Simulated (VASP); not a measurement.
Write the native input for VASP 6.6.1 that does the following.

| Item | Value |
| --- | --- |
| Task | single point |
| Functional | PBE |
| Potentials or basis | VASP PAW PBE potentials, release 64 (Ti_sv, S) |
| Cutoff | 500 eV |
| k mesh | 5 × 5 × 3 |
| Occupations | fermi-dirac, width 0.05 eV |
| Spin | no spin polarisation |
| Dipole correction | no |
| Further INCAR settings | ALGO = Normal; EDIFF = 1e-06; NBANDS = 19 |

The structure of TiS2 lies in POSCAR:

```
TiS2
1.0
    3.4120000000      0.0000000000      0.0000000000
   -1.7060000000      2.9548800000      0.0000000000
    0.0000000000      0.0000000000      5.6950000000
Ti S
1 2
Direct
    0.0000000000      0.0000000000      0.0000000000
    0.3350254494      0.6700508989      0.2500000000
    0.6666666667      0.3333333333      0.7500000000
```

One way to write it, as run:

INCAR

```
ALGO = Normal ; EDIFF = 1E-6
ENCUT = 500 ; GGA = PE
GGA_COMPAT = False ; ISIF = 2
ISMEAR = -1 ; LASPH = True
LCHARG = False ; LREAL = False
LWAVE = False ; NBANDS = 19
NELM = 120 ; PREC = Accurate
SIGMA = 0.05
```

KPOINTS

```
k-points
0
Gamma
  5 5 3
```

Potentials or basis: VASP PAW PBE potentials, release 64 (Ti_sv, S).

Command:

```bash
$ cat potpaw_PBE.64/Ti_sv/POTCAR potpaw_PBE.64/S/POTCAR > POTCAR
$ mpirun -np 1 vasp_std > vasp.out
```

It gave:

The pressure is 0.5 GPa and the largest force is 0.111 eV/Å. The band gap on the k mesh is zero (bands 12 and 13 overlap by 0.05 eV).

Caveat: the k points lie up to 0.43 Å⁻¹ apart.

Wall time 60 s on 1 thread of AMD EPYC 7R13 (shared host), peak memory 0.18 GiB.
